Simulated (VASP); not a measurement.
Here is a VASP 6.6.1 calculation.

Contents of POSCAR:

```
Ge
1.0
   -2.6517244106      2.6517244106      1.3974126432
    2.6517244106     -2.6517244106      1.3974126432
    2.6517244106      2.6517244106     -1.3974126432
Ge
2
Direct
    0.2500000000      0.7500000000      0.5000000000
    0.5000000000      0.5000000000      0.0000000000
```

Contents of INCAR.step1:

```
SYSTEM = Ge
PREC = Accurate
ENCUT = 520
ISMEAR = 0
SIGMA = 0.15
LREAL = .False.
LASPH = .True.
NELM = 80
NBANDS = 21
GGA = PE
ALGO = Normal
EDIFF = 1E-4
LWAVE = .True.
LCHARG = .False.
```

Contents of INCAR.step2:

```
SYSTEM = Ge
PREC = Accurate
ENCUT = 520
EDIFF = 1E-6
ISMEAR = 0
SIGMA = 0.15
LREAL = .False.
LASPH = .True.
NELM = 80
ALGO = Normal
ISIF = 2
LWAVE = .False.
LCHARG = .False.
METAGGA = R2SCAN
LMIXTAU = .True.
NBANDS = 21
ISTART = 1
```

KPOINTS

```
Automatic mesh
0
Gamma
  20 20 20
  0 0 0
```

Potentials or basis: VASP PAW PBE potentials, release 64 (Ge_d).

The run is started by

```bash
$ cat potpaw_PBE.64/Ge_d/POTCAR > POTCAR
$ cp INCAR.step1 INCAR
$ mpirun -np 1 vasp_std > vasp.out
$ cp INCAR.step2 INCAR
$ mpirun -np 1 vasp_std > vasp.out
```

Problem. What does it give for the pressure?

Solution. -3.7 GPa.

Problem. Predict the band gap on the k mesh.

Solution. Zero (bands 14 and 15 overlap by 4.89 eV).

Stress tensor (GPa, compression positive):
```
-4.68  0.00  0.00
 0.00 -4.68  0.00
 0.00  0.00 -1.62
```

Caveat: the cell differs from its parent crystal (strain +0.030 along x and y, +0.000 along z); the cell stands under tension; the PAW data sets were made with another functional, which shifts forces and pressure a little.

Run time: the r2SCAN single point behind this (2 atoms in its input) took 14 min of wall time on one MPI rank of Intel Xeon 6975P-C (Granite Rapids). The host was shared, so the time is rough.
